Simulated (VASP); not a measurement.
# WSe2 in VASP: notebook

The runs below take WSe2 through single point, with PBE+D3(BJ).

All numbers are computed with VASP 6.6.1; they aren't measurements. Logs are shortened: lines on timing, memory, paths and dates and some standing lists are left out, and cuts for length are marked.

### 1 The cell of the first run

The cell holds a slab with vacuum, 3 atoms: a = 3.637 Å, b = 3.637 Å, c = 32.000 Å, α = 90.00°, β = 90.00°, γ = 120.00°.

### 2 Single point, PBE+D3(BJ)

Input file INCAR:

```
ALGO = Normal ; DIPOL = 0.5 0.5 0.500
EDIFF = 1E-6 ; ENCUT = 400
GGA = PE ; GGA_COMPAT = False
IDIPOL = 3 ; ISIF = 2
ISMEAR = 0 ; IVDW = 12
LASPH = True ; LCHARG = False
LDIPOL = True ; LREAL = False
LWAVE = False ; NBANDS = 20
NELM = 120 ; NELMDL = -8
PREC = Accurate ; SIGMA = 0.1
```

Input file KPOINTS:

```
k-points
0
Gamma
  6 6 1
```

Input file POSCAR:

```
WSe2
1.0
    3.6365067200      0.0000000000      0.0000000000
   -1.8182533600      3.1493072006      0.0000000000
    0.0000000000      0.0000000000     32.0000000000
W Se
1 2
Direct
    0.0000000000      0.0000000000      0.5000000000
    0.3333333333      0.6666666667      0.5533442462
    0.3333333333      0.6666666667      0.4466557538
```

Potentials or basis: VASP PAW PBE potentials, release 64 (W_sv, Se).

Run with:

```console
> cat potpaw_PBE.64/W_sv/POTCAR potpaw_PBE.64/Se/POTCAR > POTCAR
> mpirun -np 1 vasp_std > vasp.out
```

OUTCAR:

```text
EDIFF = 1E-6
   ENCUT = 400
   GGA = PE
   ISIF = 2
   ISMEAR = 0
   IVDW = 12
   LASPH = True
   LREAL = False
   NELM = 120
   NELMDL = -8
   PREC = Accurate
 IVDW          = 12

 ion  position               nearest neighbor table
   1  0.000  0.000  0.500-   2 2.71   3 2.71   2 2.71   3 2.71   2 2.71   3 2.71
   2  0.333  0.667  0.553-   1 2.71   1 2.71   1 2.71
   3  0.333  0.667  0.447-   1 2.71   1 2.71   1 2.71

  LATTYP: Found a hexagonal cell.
 ALAT       =     3.6365067200
 C/A-ratio  =     8.7996537512

  Lattice vectors:

 A1 = (   3.6365067200,   0.0000000000,   0.0000000000)
 A2 = (  -1.8182533600,   3.1493072006,   0.0000000000)
 A3 = (   0.0000000000,   0.0000000000,  32.0000000000)

Analysis of symmetry for initial positions (statically):
=====================================================================
 Subroutine PRICEL returns:
 Original cell was already a primitive cell.

 Routine SETGRP: Setting up the symmetry group for a
 hexagonal supercell.

 Subroutine GETGRP returns: Found 12 space group operations
 (whereof 12 operations were pure point group operations)
 out of a pool of 24 trial point group operations.

The static configuration has the point symmetry D_3h.

Analysis of symmetry for dynamics (positions and initial velocities):
=====================================================================
 Subroutine PRICEL returns:
 Original cell was already a primitive cell.

 Routine SETGRP: Setting up the symmetry group for a
 hexagonal supercell.

 Subroutine GETGRP returns: Found 12 space group operations
 (whereof 12 operations were pure point group operations)
 out of a pool of 24 trial point group operations.

The dynamic configuration has the point symmetry D_3h.

 Subroutine INISYM returns: Found 12 space group operations
 (whereof 12 operations are pure point group operations),
 and found     1 'primitive' translations

----------------------------------------------------------------------------------------

                                     Primitive cell

  volume of cell :     366.4793

  direct lattice vectors                    reciprocal lattice vectors
     3.636506720  0.000000000  0.000000000     0.274989180  0.158765077  0.000000000
    -1.818253360  3.149307201  0.000000000     0.000000000  0.317530154  0.000000000
     0.000000000  0.000000000 32.000000000     0.000000000  0.000000000  0.031250000

  length of vectors
     3.636506720  3.636506720 32.000000000     0.317530154  0.317530154  0.031250000

  position of ions in fractional coordinates (direct lattice)
     0.000000000  0.000000000  0.500000000
     0.333333333  0.666666667  0.553344246
     0.333333333  0.666666667  0.446655754

  ion indices of the primitive-cell ions
   primitive index   ion index
                 1           1
                 2           2
                 3           3

----------------------------------------------------------------------------------------

 KPOINTS: k-points

Automatic generation of k-mesh.
 Grid dimensions read from file:
 generate k-points for:    6    6    1

 Generating k-lattice:

  Cartesian coordinates                     Fractional coordinates (reciprocal lattice)
     0.045831530  0.026460846  0.000000000     0.166666667  0.000000000  0.000000000
     0.000000000  0.052921692  0.000000000     0.000000000  0.166666667  0.000000000
     0.000000000  0.000000000  0.031250000     0.000000000  0.000000000  1.000000000

  Length of vectors
     0.052921692  0.052921692  0.031250000

  Shift w.r.t. Gamma in fractional coordinates (k-lattice)
     0.000000000  0.000000000  0.000000000

 Subroutine IBZKPT returns following result:
 ===========================================

 Found      7 irreducible k-points:

 Following reciprocal coordinates:
            Coordinates               Weight
  0.000000  0.000000  0.000000      1.000000
  0.166667  0.000000  0.000000      6.000000
  0.333333  0.000000  0.000000      6.000000
  0.500000  0.000000  0.000000      3.000000
  0.166667  0.166667  0.000000      6.000000
  0.333333  0.166667  0.000000     12.000000
  0.333333  0.333333  0.000000      2.000000
   k-points           NKPTS =      7   k-points in BZ     NKDIM =      7   number of bands    NBANDS=     20
   number of dos      NEDOS =    301   number of ions     NIONS =      3
   total plane-waves  NPLWV = 120960
   dimension x,y,z NGX =    24 NGY =   24 NGZ =  210
   dimension x,y,z NGXF=    48 NGYF=   48 NGZF=  420
   ions per type =               1   2
   NGX,Y,Z   is equivalent  to a cutoff of  10.97, 10.97, 10.91 a.u.
   NGXF,Y,Z  is equivalent  to a cutoff of  21.94, 21.94, 21.82 a.u.
 SYSTEM =  unknown system
   PREC   = accura    normal or accurate (medium, high low for compatibility)
   ISTART =      0    job   : 0-new  1-cont  2-samecut
   ICHARG =      2    charge: 1-file 2-atom 10-const
   ISPIN  =      1    spin polarized calculation?
   LNONCOLLINEAR =      F non collinear calculations
   LSORBIT =      F    spin-orbit coupling
   LASPH  =      T    aspherical Exc in radial PAW
   ENCUT  =  400.0 eV  29.40 Ry    5.42 a.u.   5.93  5.93 52.18*2*pi/ulx,y,z
   NELM   =    120;   NELMIN=  2; NELMDL= -8     # of ELM steps
   EDIFF  = 0.1E-05   stopping-criterion for ELM
   LREAL  =      F    real-space projection
   EDIFFG = 0.1E-04   stopping-criterion for IOM
   NSW    =      0    number of steps for IOM
   IBRION =     -1    ionic relax: 0-MD 1-quasi-New 2-CG
   NFREE  =      0    steps in history (QN), initial steepest desc. (CG)
   ISIF   =      2    stress and relaxation
   ISYM   =      2    0-nonsym 1-usesym 2-fastsym
   POTIM  = 0.5000    time-step for ionic-motion
   TEBEG  =    0.0;   TEEND  =   0.0 temperature during run
   PSTRESS=    0.0 pullay stress
   NELECT =      26.0000    total number of electrons
   NUPDOWN=      -1.0000    fix difference up-down
   EMIN   =  10.00;   EMAX   =-10.00  energy-range for DOS
   EFERMI =   0.00;   METHOD = LEGACY
   ISMEAR =     0;   SIGMA  =   0.10  broadening in eV -4-tet -1-fermi 0-gaus
   EFERMI_NEDOS =   21; number of points for ismear=-14 and -15
   IALGO  =     38    algorithm
   IMIX   =      4    mixing-type and parameters
     AMIX     =   0.40;   BMIX     =  1.00
     AMIX_MAG =   1.60;   BMIX_MAG =  1.00
  volume/ion in A,a.u.               =     122.16       824.37
  Fermi-wavevector in a.u.,A,eV,Ry     =   0.677719  1.280703  6.249192  0.459303
  Thomas-Fermi vector in A             =   1.755410
   LORBIT       =      0    0 simple, 1 ext, 2 COOP (PROOUT), +10 PAW based schemes
   GGA     = PE    functional components
   LHFCALC =     F    Hartree Fock is set to
   AEXX    =    0.0000 exact exchange contribution
   IVDW    =    12    specifies the selected vdW correction
   LEPSILON=     F    determine dielectric tensor
   LRPA    =     F    only Hartree local field effects (RPA)
 non-spin polarized calculation
 Gauss-broadening in eV      SIGMA  =   0.10
  energy-cutoff  :      400.00
  volume of cell :      366.48
 maximum number of plane-waves:      6690
 NGX is ok and might be reduce to    24
   NGX = 11   NGY = 11   NGZ =105

 dipolmoment           0.000000      0.000000      0.000000 electrons x Angstroem

 number of electron      25.9999997 magnetization

 dipolmoment           0.000000      0.000000     -0.000000 electrons x Angstroem

 Free energy of the ion-electron system (eV)
  ---------------------------------------------------
  ext. energy  EPLUGINS =         0.00000000
  ---------------------------------------------------
  free energy    TOTEN  =       -20.75687471 eV

  energy without entropy =      -20.75687471  energy(sigma->0) =      -20.75687471

 E-fermi :  -2.9329     XC(G=0):  -2.3367

 val. band max:       -3.3178117001   @ k =   0.0000   0.0000   0.0000
 cond. band min:      -2.5394538956   @ k =   0.3333   0.3333   0.0000
 fundamental gap:      0.7783578045
 Fermi energy:        -2.9328844513

 k-point     1 :       0.0000    0.0000    0.0000
  band No.  band energies     occupation
      1     -77.9154      2.00000
      2     -42.0095      2.00000
      3     -42.0095      2.00000
      4     -41.9572      2.00000
      5     -16.9907      2.00000
      6     -16.0692      2.00000
      7      -8.4974      2.00000
      8      -5.6516      2.00000
      9      -5.6516      2.00000
     10      -4.8811      2.00000
     11      -4.8029      2.00000
     12      -4.8029      2.00000
     13      -3.3178      2.00000
     14      -1.2671      0.00000
     15      -1.2671      0.00000
     16      -1.1509      0.00000
     17      -1.1509      0.00000
     18      -0.1324      0.00000
     19       1.5115      0.00000
     20       1.6782      0.00000

 k-point     2 :       0.1667    0.0000    0.0000
  band No.  band energies     occupation
      1     -77.9149      2.00000
      2     -42.0265      2.00000
      3     -42.0137      2.00000
      4     -41.9543      2.00000
      5     -16.7479      2.00000
      6     -15.9484      2.00000
      7      -8.1452      2.00000
      8      -6.5020      2.00000
      9      -5.7455      2.00000
     10      -5.4172      2.00000
     11      -5.2063      2.00000
     12      -4.5520      2.00000
     13      -3.6268      2.00000
     14      -1.5840      0.00000
     15      -1.5397      0.00000
     16      -1.4438      0.00000
     17      -0.8318      0.00000
     18       1.0396      0.00000
     19       1.9670      0.00000
     20       2.1654      0.00000

 k-point     3 :       0.3333    0.0000    0.0000
  band No.  band energies     occupation
      1     -77.9139      2.00000
      2     -42.0603      2.00000
      3     -42.0220      2.00000
      4     -41.9485      2.00000
      5     -16.1977      2.00000
      6     -15.6814      2.00000
      7      -8.0085      2.00000
      8      -7.2327      2.00000
      9      -6.8387      2.00000
     10      -5.8104      2.00000
     11      -4.9349      2.00000
     12      -4.9034      2.00000
     13      -4.1607      2.00000
     14      -1.8245      0.00000
     15      -1.6306      0.00000
     16      -0.9211      0.00000
     17      -0.2326      0.00000
     18       1.5282      0.00000
     19       2.5419      0.00000
     20       3.0855      0.00000

 k-point     4 :       0.5000    0.0000    0.0000
  band No.  band energies     occupation
      1     -77.9134      2.00000
      2     -42.0771      2.00000
      3     -42.0262      2.00000
      4     -41.9456      2.00000
      5     -15.8769      2.00000
      6     -15.5319      2.00000
      7      -8.5980      2.00000
      8      -7.3736      2.00000
      9      -6.9365      2.00000
     10      -6.0557      2.00000
     11      -5.0363      2.00000
     12      -4.6999      2.00000
     13      -4.0396      2.00000
     14      -1.9039      0.00000
     15      -1.6716      0.00000
     16      -0.4258      0.00000
     17      -0.0229      0.00000
     18       0.4728      0.00000
     19       2.9982      0.00000
     20       3.3963      0.00000

 k-point     5 :       0.1667    0.1667    0.0000
  band No.  band energies     occupation
      1     -77.9141      2.00000
      2     -42.0488      2.00000
      3     -42.0231      2.00000
      4     -41.9500      2.00000
      5     -16.3469      2.00000
      6     -15.7515      2.00000
      7      -7.5943      2.00000
      8      -7.4013      2.00000
      9      -6.4323      2.00000
     10      -5.9754      2.00000
     11      -5.3467      2.00000
     12      -4.5909      2.00000
     13      -3.9945      2.00000
     14      -1.8832      0.00000
     15      -1.5908      0.00000
     16      -1.4282      0.00000
     17      -0.2196      0.00000
     18       2.1263      0.00000
     19       2.6478      0.00000
     20       2.7467      0.00000

 k-point     6 :       0.3333    0.1667    0.0000
  band No.  band energies     occupation
      1     -77.9134      2.00000
      2     -42.0687      2.00000
      3     -42.0347      2.00000
      4     -41.9456      2.00000
      5     -15.8872      2.00000
      6     -15.5307      2.00000
      7      -8.1881      2.00000
      8      -7.3325      2.00000
      9      -6.9598      2.00000
     10      -6.1227      2.00000
     11      -5.7484      2.00000
     12      -5.0078      2.00000
     13      -3.8531      2.00000
     14      -1.9618      0.00000
     15      -1.5151      0.00000
     16      -0.7531      0.00000
     17      -0.0550      0.00000
     18       1.3865      0.00000
     19       3.3648      0.00000
     20       4.0155      0.00000

 k-point     7 :       0.3333    0.3333    0.0000
  band No.  band energies     occupation
      1     -77.9132      2.00000
      2     -42.0605      2.00000
      3     -42.0535      2.00000
      4     -41.9442      2.00000
      5     -15.7265      2.00000
      6     -15.4492      2.00000
      7      -7.8044      2.00000
      8      -7.6137      2.00000
      9      -6.8990      2.00000
     10      -6.7630      2.00000
     11      -6.0664      2.00000
     12      -5.2689      2.00000
     13      -3.4497      2.00000
     14      -2.5395      0.00000
     15      -0.8982      0.00000
     16      -0.7087      0.00000
     17      -0.0062      0.00000
     18       1.7799      0.00000
     19       2.2738      0.00000
     20       4.9202      0.00000

------------------------ aborting loop because EDIFF is reached ----------------------------------------

 vacuum level on the upper side and lower side of the slab       (xc-potential included)        -0.006        -0.006

 Edisp (eV)   -0.81413

 E8    (eV) :    -0.3871

  FORCE on cell =-STRESS in cart. coord.  units (eV):
  Direction    XX          YY          ZZ          XY          YZ          ZX
  --------------------------------------------------------------------------------------
  -------------------------------------------------------------------------------------
  Total      -9.16856    -9.16856    -6.16716     0.00000    -0.00000     0.00000
  in kB     -40.08319   -40.08319   -26.96166     0.00000    -0.00000     0.00000
  external pressure =      -35.71 kB  Pullay stress =        0.00 kB

 VOLUME and BASIS-vectors are now :
 -----------------------------------------------------------------------------
  energy-cutoff  :      400.00
  volume of cell :      366.48
      direct lattice vectors                 reciprocal lattice vectors
     3.636506720  0.000000000  0.000000000     0.274989180  0.158765077  0.000000000
    -1.818253360  3.149307201  0.000000000     0.000000000  0.317530154  0.000000000
     0.000000000  0.000000000 32.000000000     0.000000000  0.000000000  0.031250000

 POSITION                                       TOTAL-FORCE (eV/Angst)
 -----------------------------------------------------------------------------------
      0.00000      0.00000     16.00000         0.000000      0.000000      0.000000
     -0.00000      2.09954     17.70702        -0.000000      0.000000     -1.799821
     -0.00000      2.09954     14.29298         0.000000      0.000000      1.799821
 -----------------------------------------------------------------------------------
    total drift:                                0.000000     -0.000000     -0.000000

  FREE ENERGIE OF THE ION-ELECTRON SYSTEM (eV)
  ---------------------------------------------------
  free  energy   TOTEN  =       -21.5710061439 eV

  energy  without entropy=      -21.5710061427  energy(sigma->0) =      -21.57100614

 vacuum level on the upper side and lower side of the slab         1.871         1.871
```

Wall time 1.8 min (1 thread of Intel Xeon 8481C, shared host); peak memory 0.33 GiB.

What came out:

```
Free energy                : -21.5710 eV
Largest force              : 1.800 eV/Å
Band gap on the k mesh     : 0.78 eV (least direct gap 0.91 eV)
Dispersion energy per atom : -0.271 eV
```

Forces on the atoms (eV/Å):
```
W    0.000  0.000  0.000
Se   0.000  0.000 -1.800
Se   0.000  0.000  1.800
```

Caveat: spin-orbit coupling is left out, which moves the levels of the heavy elements.

### 3 Single point, PBE+D3(BJ)

This run uses another cell than the first one.

Input file INCAR:

```
PREC     = Accurate       # precision mode
ENCUT    = 400            # plane-wave cutoff, eV
EDIFF    = 1E-6           # SCF threshold, eV
ISMEAR   = 0              # smearing method
SIGMA    = 0.1            # smearing width, eV
LREAL    = False          # projectors in reciprocal space
LASPH    = True           # aspherical terms in the spheres
NELM     = 120            # most SCF steps
ALGO     = Normal         # electronic algorithm
ISIF     = 2              # what is computed and relaxed
LWAVE    = False          # write WAVECAR
LCHARG   = True           # write CHGCAR
LDIPOL   = True         
IDIPOL   = 3            
DIPOL    = 0.5 0.5 0.500
GGA      = PE             # functional
IVDW     = 12             # dispersion correction
LELF     = True           # ELF
LVHAR    = True         
LVACPOTAV= True         
NBANDS   = 20             # bands
GGA_COMPAT= False        
NELMDL   = -8
```

Input file KPOINTS:

```
Automatic mesh
0
Gamma
  6 6 1
```

Input file POSCAR:

```
WSe2
1.0
    3.2857533546      0.0000000000      0.0000000000
   -1.6428766773      2.8455458757      0.0000000000
    0.0000000000      0.0000000000     32.0000000000
W Se
1 2
Direct
    0.0000000000      0.0000000000      0.5000000000
    0.3333333333      0.6666666667      0.5526360875
    0.3333333333      0.6666666667      0.4473639125
```

Potentials or basis: VASP PAW PBE potentials, release 64 (W_sv, Se).

Run with:

```console
> cat potpaw_PBE.64/W_sv/POTCAR potpaw_PBE.64/Se/POTCAR > POTCAR
> mpirun -np 1 vasp_std > vasp.out
```

OUTCAR:

```text
PREC = Accurate
   ENCUT = 400
   EDIFF = 1E-6
   ISMEAR = 0
   LREAL = False
   LASPH = True
   NELM = 120
   ISIF = 2
   GGA = PE
   IVDW = 12
   NELMDL = -8
 IVDW          = 12

 ion  position               nearest neighbor table
   1  0.000  0.000  0.500-   2 2.54   3 2.54   2 2.54   3 2.54   2 2.54   3 2.54
   2  0.333  0.667  0.553-   1 2.54   1 2.54   1 2.54
   3  0.333  0.667  0.447-   1 2.54   1 2.54   1 2.54

  LATTYP: Found a hexagonal cell.
 ALAT       =     3.2857533546
 C/A-ratio  =     9.7390146327

  Lattice vectors:

 A1 = (   3.2857533546,   0.0000000000,   0.0000000000)
[... 342 lines left out ...]
  --------------------------------------------------------------------------------------
  -------------------------------------------------------------------------------------
  Total       0.09063     0.09063     0.15743     0.00000     0.00000     0.00000
  in kB       0.48533     0.48533     0.84305     0.00000     0.00000     0.00000
  external pressure =        0.60 kB  Pullay stress =        0.00 kB

 VOLUME and BASIS-vectors are now :
 -----------------------------------------------------------------------------
  energy-cutoff  :      400.00
  volume of cell :      299.19
      direct lattice vectors                 reciprocal lattice vectors
     3.285753355  0.000000000  0.000000000     0.304344207  0.175713210  0.000000000
    -1.642876677  2.845545876  0.000000000     0.000000000  0.351426420  0.000000000
     0.000000000  0.000000000 32.000000000     0.000000000  0.000000000  0.031250000

 POSITION                                       TOTAL-FORCE (eV/Angst)
 -----------------------------------------------------------------------------------
      0.00000      0.00000     16.00000        -0.000000     -0.000000      0.000000
     -0.00000      1.89703     17.68435         0.000000     -0.000000      0.054290
     -0.00000      1.89703     14.31565         0.000000      0.000000     -0.054290
 -----------------------------------------------------------------------------------
    total drift:                                0.000000     -0.000000     -0.000000

  FREE ENERGIE OF THE ION-ELECTRON SYSTEM (eV)
  ---------------------------------------------------
  free  energy   TOTEN  =       -22.6200805814 eV

  energy  without entropy=      -22.6200805814  energy(sigma->0) =      -22.62008058

 vacuum level on the upper side and lower side of the slab         2.241         2.241
```

It took 87 s on 1 thread of Intel Xeon 8481C, shared host; peak memory 0.34 GiB.

Results:

* Free energy: -22.6201 eV
* Largest force: 0.054 eV/Å
* Band gap on the k mesh: 1.65 eV (least direct gap 1.67 eV)
* Dispersion energy per atom: -0.337 eV

Forces in eV/Å, atoms in the order of the input:
```
W    0.000  0.000  0.000
Se   0.000  0.000  0.054
Se   0.000  0.000 -0.054
```

Caveat: spin-orbit coupling is left out, which moves the levels of the heavy elements.
